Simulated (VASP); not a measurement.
# ZrTl2Sb2 (C2/m) in VASP: single point with PBEsol

Aim: the single point of ZrTl2Sb2 with PBEsol.

All numbers are computed with VASP 6.6.1; they aren't measurements. Logs are shortened: lines on timing, memory, paths and dates and some standing lists are left out, and cuts for length are marked.

### Step 1. The cell of the first run

It takes space group C2/m (No. 12, monoclinic). The conventional cell has a = 7.541 Å, b = 9.460 Å, c = 8.193 Å, α = 90.00°, β = 109.87°, γ = 90.00°. Within 3.9 Å of Zr (site symmetry 2) lie 4 Sb at 2.90 to 2.95 Å and 4 Tl at 2.99 to 3.19 Å and 3 Zr at 3.80 to 3.88 Å. Tl (site symmetry m) has 8 Sb at 3.19 to 3.87 Å and 4 Tl at 3.67 to 4.17 Å and 2 Zr at 4.15 Å within 4.2 Å. Within 3.9 Å of Tl (site symmetry m) lie 1 Tl at 2.93 Å and 4 Zr at 2.99 to 3.19 Å and 4 Sb at 3.24 to 3.25 Å. Sb (site symmetry 1) has 2 Zr at 2.90 to 2.95 Å and 6 Tl at 3.19 to 3.87 Å and 3 Sb at 3.46 to 3.77 Å within 3.9 Å.

### Step 2. Single point, PBEsol

Contents of INCAR:

```
SYSTEM = ZrTl2Sb2
ALGO = Normal
EDIFF = 1E-6
ENCUT = 500
GGA = PS
GGA_COMPAT = .False.
ISIF = 2
ISMEAR = -1
LASPH = .True.
LCHARG = .False.
LREAL = .False.
LWAVE = .False.
NBANDS = 59
NELM = 120
PREC = Accurate
SIGMA = 0.03
```

Contents of KPOINTS:

```
k-points
0
Gamma
  4 4 4
  0 0 0
```

Contents of POSCAR:

```
ZrTl2Sb2
1.0
    3.7701799363     -4.7298810226      0.0584372720
    3.7701799363      4.7298810226      0.0584372720
   -2.9041075197      0.0000000000      7.6612096770
Zr Tl Sb
2 4 4
Direct
    0.2007828416      0.7992171584      0.0000000000
    0.7992171584      0.2007828416      0.0000000000
    0.7664795681      0.7664795681      0.5238593438
    0.2335204319      0.2335204319      0.4761406562
    0.3069633333      0.3069633333      0.0039009323
    0.6930366667      0.6930366667      0.9960990677
    0.3868162204     -0.1050267122      0.7163707579
    1.1050267122      0.6131837796      0.2836292421
    0.6131837796      1.1050267122      0.2836292421
   -0.1050267122      0.3868162204      0.7163707579
```

Potentials or basis: VASP PAW PBE potentials, release 64 (Zr_sv, Tl_d, Sb).

Started as:

```bash
$ cat potpaw_PBE.64/Zr_sv/POTCAR potpaw_PBE.64/Tl_d/POTCAR potpaw_PBE.64/Sb/POTCAR > POTCAR
$ mpirun -np 1 vasp_std > vasp.out
```

OUTCAR:

```text
SYSTEM = ZrTl2Sb2
   EDIFF = 1E-6
   ENCUT = 500
   GGA = PS
   ISIF = 2
   ISMEAR = -1
   LASPH = .True.
   LREAL = .False.
   NELM = 120
   PREC = Accurate

 ion  position               nearest neighbor table
   1  0.201  0.799  0.000-   7 2.90   8 2.90   9 2.95  10 2.95   5 2.99   6 2.99   6 3.19   5 3.19
                             2 3.80   2 3.88   2 3.88
   2  0.799  0.201  0.000-   9 2.90  10 2.90   7 2.95   8 2.95   5 2.99   6 2.99   6 3.19   5 3.19
                             1 3.80   1 3.88   1 3.88
   3  0.766  0.766  0.524-   7 3.19  10 3.19   9 3.27   8 3.27   7 3.58  10 3.58   4 3.67   9 3.87
                             8 3.87   4 3.90   6 4.09
   4  0.234  0.234  0.476-   8 3.19   9 3.19   7 3.27  10 3.27   8 3.58   9 3.58   3 3.67   7 3.87
                            10 3.87   3 3.90   5 4.09
   5  0.307  0.307  0.004-   6 2.93   1 2.99   2 2.99   2 3.19   1 3.19   7 3.24  10 3.24   9 3.25
                             8 3.25   4 4.09
   6  0.693  0.693  0.996-   5 2.93   2 2.99   1 2.99   2 3.19   1 3.19   8 3.24   9 3.24   7 3.25
                            10 3.25   3 4.09
   7  0.387  0.895  0.716-   1 2.90   2 2.95   3 3.19   5 3.24   6 3.25   4 3.27   8 3.46   3 3.58
                            10 3.77  10 3.77   4 3.87
   8  0.105  0.613  0.284-   1 2.90   2 2.95   4 3.19   6 3.24   5 3.25   3 3.27   7 3.46   4 3.58
                             9 3.77   9 3.77   3 3.87
   9  0.613  0.105  0.284-   2 2.90   1 2.95   4 3.19   6 3.24   5 3.25   3 3.27  10 3.46   4 3.58
                             8 3.77   8 3.77   3 3.87
  10  0.895  0.387  0.716-   2 2.90   1 2.95   3 3.19   5 3.24   6 3.25   4 3.27   9 3.46   3 3.58
                             7 3.77   7 3.77   4 3.87

  LATTYP: Found a base centered monoclinic cell.
 ALAT       =     7.5412655879
 B/A-ratio  =     1.2543998000
 C/A-ratio  =     1.0864444722
 COS(beta)  =    -0.3399205130

  Lattice vectors:

 A1 = (   3.7701799363,  -4.7298810226,   0.0584372720)
 A2 = (   3.7701799363,   4.7298810226,   0.0584372720)
 A3 = (  -2.9041075197,   0.0000000000,   7.6612096770)

Analysis of symmetry for initial positions (statically):
=====================================================================
 Subroutine PRICEL returns:
 Original cell was already a primitive cell.

 Routine SETGRP: Setting up the symmetry group for a
 base centered monoclinic supercell.

 Subroutine GETGRP returns: Found  4 space group operations
 (whereof  4 operations were pure point group operations)
 out of a pool of  4 trial point group operations.

The static configuration has the point symmetry C_2h.

Analysis of symmetry for dynamics (positions and initial velocities):
=====================================================================
 Subroutine PRICEL returns:
 Original cell was already a primitive cell.

 Routine SETGRP: Setting up the symmetry group for a
 base centered monoclinic supercell.

 Subroutine GETGRP returns: Found  4 space group operations
 (whereof  4 operations were pure point group operations)
 out of a pool of  4 trial point group operations.

The dynamic configuration has the point symmetry C_2h.

 Subroutine INISYM returns: Found  4 space group operations
 (whereof  4 operations are pure point group operations),
 and found     1 'primitive' translations

----------------------------------------------------------------------------------------

                                     Primitive cell

  volume of cell :     274.8425

  direct lattice vectors                    reciprocal lattice vectors
     3.770179936 -4.729881023  0.058437272     0.131845013 -0.105710904  0.049978020
     3.770179936  4.729881023  0.058437272     0.131845013  0.105710904  0.049978020
    -2.904107520  0.000000000  7.661209677    -0.002011344  0.000000000  0.129765257

  length of vectors
     6.048921074  6.048921074  8.193166311     0.176226289  0.176226289  0.129780844

  position of ions in fractional coordinates (direct lattice)
     0.200782842  0.799217158  0.000000000
     0.799217158  0.200782842  0.000000000
     0.766479568  0.766479568  0.523859344
     0.233520432  0.233520432  0.476140656
     0.306963333  0.306963333  0.003900932
     0.693036667  0.693036667  0.996099068
     0.386816220  0.894973288  0.716370758
     0.105026712  0.613183780  0.283629242
     0.613183780  0.105026712  0.283629242
     0.894973288  0.386816220  0.716370758

  ion indices of the primitive-cell ions
   primitive index   ion index
                 1           1
                 2           2
                 3           3
                 4           4
                 5           5
                 6           6
                 7           7
                 8           8
                 9           9
                10          10

----------------------------------------------------------------------------------------

 KPOINTS: k-points

Automatic generation of k-mesh.
 Grid dimensions read from file:
 generate k-points for:    4    4    4

 Generating k-lattice:

  Cartesian coordinates                     Fractional coordinates (reciprocal lattice)
     0.032961253 -0.026427726  0.012494505     0.250000000  0.000000000  0.000000000
     0.032961253  0.026427726  0.012494505     0.000000000  0.250000000  0.000000000
    -0.000502836  0.000000000  0.032441314     0.000000000  0.000000000  0.250000000

  Length of vectors
     0.044056572  0.044056572  0.032445211

  Shift w.r.t. Gamma in fractional coordinates (k-lattice)
     0.000000000  0.000000000  0.000000000

 Subroutine IBZKPT returns following result:
 ===========================================

 Found     24 irreducible k-points:

 Following reciprocal coordinates:
            Coordinates               Weight
  0.000000  0.000000  0.000000      1.000000
  0.250000  0.000000  0.000000      4.000000
  0.500000  0.000000  0.000000      2.000000
  0.250000  0.250000  0.000000      2.000000
  0.500000  0.250000  0.000000      4.000000
 -0.250000  0.250000  0.000000      2.000000
[... 16 lines left out ...]
 -0.250000  0.250000  0.500000      2.000000
  0.500000  0.500000  0.500000      1.000000
   k-points           NKPTS =     24   k-points in BZ     NKDIM =     24   number of bands    NBANDS=     59
   number of dos      NEDOS =    301   number of ions     NIONS =     10
   total plane-waves  NPLWV = 138240
   dimension x,y,z NGX =    48 NGY =   48 NGZ =   60
   dimension x,y,z NGXF=    96 NGYF=   96 NGZF=  120
   ions per type =               2   4   4
   NGX,Y,Z   is equivalent  to a cutoff of  13.19, 13.19, 12.17 a.u.
   NGXF,Y,Z  is equivalent  to a cutoff of  26.38, 26.38, 24.35 a.u.
 SYSTEM =  ZrTl2Sb2
   PREC   = accura    normal or accurate (medium, high low for compatibility)
   ISTART =      0    job   : 0-new  1-cont  2-samecut
   ICHARG =      2    charge: 1-file 2-atom 10-const
   ISPIN  =      1    spin polarized calculation?
   LNONCOLLINEAR =      F non collinear calculations
   LSORBIT =      F    spin-orbit coupling
   LASPH  =      T    aspherical Exc in radial PAW
   ENCUT  =  500.0 eV  36.75 Ry    6.06 a.u.  11.03 11.03 14.94*2*pi/ulx,y,z
   NELM   =    120;   NELMIN=  2; NELMDL= -5     # of ELM steps
   EDIFF  = 0.1E-05   stopping-criterion for ELM
   LREAL  =      F    real-space projection
   EDIFFG = 0.1E-04   stopping-criterion for IOM
   NSW    =      0    number of steps for IOM
   IBRION =     -1    ionic relax: 0-MD 1-quasi-New 2-CG
   NFREE  =      0    steps in history (QN), initial steepest desc. (CG)
   ISIF   =      2    stress and relaxation
   ISYM   =      2    0-nonsym 1-usesym 2-fastsym
   POTIM  = 0.5000    time-step for ionic-motion
   TEBEG  =    0.0;   TEEND  =   0.0 temperature during run
   PSTRESS=    0.0 pullay stress
   NELECT =      96.0000    total number of electrons
   NUPDOWN=      -1.0000    fix difference up-down
   EMIN   =  10.00;   EMAX   =-10.00  energy-range for DOS
   EFERMI =   0.00;   METHOD = LEGACY
   ISMEAR =    -1;   SIGMA  =   0.03  broadening in eV -4-tet -1-fermi 0-gaus
   EFERMI_NEDOS =   21; number of points for ismear=-14 and -15
   IALGO  =     38    algorithm
   IMIX   =      4    mixing-type and parameters
     AMIX     =   0.40;   BMIX     =  1.00
     AMIX_MAG =   1.60;   BMIX_MAG =  1.00
  volume/ion in A,a.u.               =      27.48       185.47
  Fermi-wavevector in a.u.,A,eV,Ry     =   1.152933  2.178727 18.085596  1.329254
  Thomas-Fermi vector in A             =   2.289580
   LORBIT       =      0    0 simple, 1 ext, 2 COOP (PROOUT), +10 PAW based schemes
   GGA     = PS    functional components
   LHFCALC =     F    Hartree Fock is set to
   AEXX    =    0.0000 exact exchange contribution
   IVDW    =     0    specifies the selected vdW correction
   LEPSILON=     F    determine dielectric tensor
   LRPA    =     F    only Hartree local field effects (RPA)
 non-spin polarized calculation
  energy-cutoff  :      500.00
  volume of cell :      274.84
 maximum number of plane-waves:      7005
 NGX is ok and might be reduce to    48
   NGX = 23   NGY = 23   NGZ = 29

 number of electron      95.9999998 magnetization

 Free energy of the ion-electron system (eV)
  ---------------------------------------------------
  ext. energy  EPLUGINS =         0.00000000
  ---------------------------------------------------
  free energy    TOTEN  =       -47.79610620 eV

  energy without entropy =      -47.78332207  energy(sigma->0) =      -47.78971414

 E-fermi :   7.1624     XC(G=0): -10.2948

 val. band max:        7.1537525530   @ k =   0.5000   0.2500   0.5000
 cond. band min:       7.1905918376   @ k =   0.2500   0.0000   0.0000
 fundamental gap:      0.0368392846
 Fermi energy:         7.1623898894

 k-point     1 :       0.0000    0.0000    0.0000
  band No.  band energies     occupation
      1     -41.8718      2.00000
      2     -41.8645      2.00000
      3     -20.0329      2.00000
      4     -20.0090      2.00000
      5     -19.9851      2.00000
      6     -19.9492      2.00000
[... 51 lines left out ...]
     58       9.8742      0.00000
     59      10.3263      0.00000

 k-point     2 :       0.2500    0.0000    0.0000
  band No.  band energies     occupation
      1     -41.8709      2.00000
      2     -41.8654      2.00000
      3     -20.0352      2.00000
      4     -20.0016      2.00000
      5     -19.9820      2.00000
      6     -19.9488      2.00000
[... 51 lines left out ...]
     58       9.8485      0.00000
     59      10.1885      0.00000

 k-point     3 :       0.5000    0.0000    0.0000
  band No.  band energies     occupation
      1     -41.8694      2.00000
      2     -41.8668      2.00000
      3     -20.0374      2.00000
      4     -19.9958      2.00000
      5     -19.9645      2.00000
      6     -19.9627      2.00000
[... 1238 lines left out ...]
      5     -19.9870      2.00000
      6     -19.9472      2.00000
[... 51 lines left out ...]
     58       9.9901      0.00000
     59      10.4670      0.00000

 k-point    24 :       0.5000    0.5000    0.5000
  band No.  band energies     occupation
      1     -41.8691      2.00000
      2     -41.8671      2.00000
      3     -20.0414      2.00000
      4     -20.0185      2.00000
      5     -19.9866      2.00000
      6     -19.9450      2.00000
[... 51 lines left out ...]
     58      10.0288      0.00000
     59      10.1886      0.00000

------------------------ aborting loop because EDIFF is reached ----------------------------------------

  FORCE on cell =-STRESS in cart. coord.  units (eV):
  Direction    XX          YY          ZZ          XY          YZ          ZX
  --------------------------------------------------------------------------------------
  -------------------------------------------------------------------------------------
  Total        0.0251359     -0.0477692      0.0606227      0.0000000      0.0000000     -0.0103014
  in kB        0.1465284     -0.2784677      0.3533961      0.0000000      0.0000000     -0.0600511
  external PRESSURE =       0.0738190 kB  Pullay stress =       0.0000000 kB

 VOLUME and BASIS-vectors are now :
 -----------------------------------------------------------------------------
  energy-cutoff  :      500.00
  volume of cell :      274.84
      direct lattice vectors                 reciprocal lattice vectors
     3.770179936 -4.729881023  0.058437272     0.131845013 -0.105710904  0.049978020
     3.770179936  4.729881023  0.058437272     0.131845013  0.105710904  0.049978020
    -2.904107520  0.000000000  7.661209677    -0.002011344  0.000000000  0.129765257

 POSITION                                       TOTAL-FORCE (eV/Angst)
 -----------------------------------------------------------------------------------
      3.77018      2.83052      0.05844         0.000000      0.004088     -0.000000
      3.77018     -2.83052      0.05844        -0.000000     -0.004088     -0.000000
      4.25819      0.00000      4.10298         0.000975     -0.000000     -0.000903
      0.37806      0.00000      3.67511        -0.000975     -0.000000      0.000903
      2.30329      0.00000      0.06576        -0.001574     -0.000000     -0.000102
      2.33297      0.00000      7.71232         0.001574     -0.000000      0.000102
      2.75216      2.40352      5.56317         0.000957      0.001165     -0.021481
      1.88409      2.40352      2.21491        -0.000957      0.001165      0.021481
      1.88409     -2.40352      2.21491        -0.000957     -0.001165      0.021481
      2.75216     -2.40352      5.56317         0.000957     -0.001165     -0.021481
 -----------------------------------------------------------------------------------
    total drift:                               -0.000000     -0.000000      0.000000

  FREE ENERGIE OF THE ION-ELECTRON SYSTEM (eV)
  ---------------------------------------------------
  free  energy   TOTEN  =       -47.7961062002 eV

  energy  without entropy=      -47.7833220710  energy(sigma->0) =      -47.78971414
```

Run time: 8 min. Hardware: 1 thread of Intel Xeon 8481C, shared host; peak memory 0.57 GiB.

Results:

| Property | Result |
| --- | --- |
| Free energy | -47.7961 eV |
| Pressure | 0.0 GPa |
| Largest force | 0.022 eV/Å |
| Band gap on the k mesh | zero (bands 48 and 49 overlap by 0.81 eV) |

Forces in eV/Å, atoms in the order of the input:
```
Zr   0.000  0.004  0.000
Zr   0.000 -0.004  0.000
Tl   0.001  0.000 -0.001
Tl  -0.001  0.000  0.001
Tl  -0.002  0.000  0.000
Tl   0.002  0.000  0.000
Sb   0.001  0.001 -0.021
Sb  -0.001  0.001  0.021
Sb  -0.001 -0.001  0.021
Sb   0.001 -0.001 -0.021
```

Levels at points of the mesh, in eV from the Fermi level:
```
           k point  band 45  band 46  band 47  band 48  band 49  band 50  band 51  band 52
(0.00, 0.00, 0.00)    -0.90    -0.54    -0.50    -0.13    -0.12     0.13     0.49     1.07
(0.50, 0.00, 0.00)    -1.37    -1.34    -0.70    -0.51    -0.12     0.61     1.13     1.52
(0.50, 0.50, 0.00)    -0.36    -0.21     0.28     0.37     0.95     0.99     1.21     1.39
(0.00, 0.00, 0.50)    -1.78    -1.01    -0.92    -0.41    -0.27     0.77     1.15     1.50
(0.50, 0.00, 0.50)    -1.16    -0.88    -0.58    -0.15     0.13     0.51     1.19     1.64
(0.50, 0.50, 0.50)    -1.36    -0.96    -0.50     0.19     0.79     0.85     0.87     1.17
```

Caveat: the PAW data sets were made with another functional, which shifts forces and pressure a little; spin-orbit coupling is left out, which moves the levels of the heavy elements.

The gap in the log of VASP goes by the Fermi energy; the results here count the filled bands.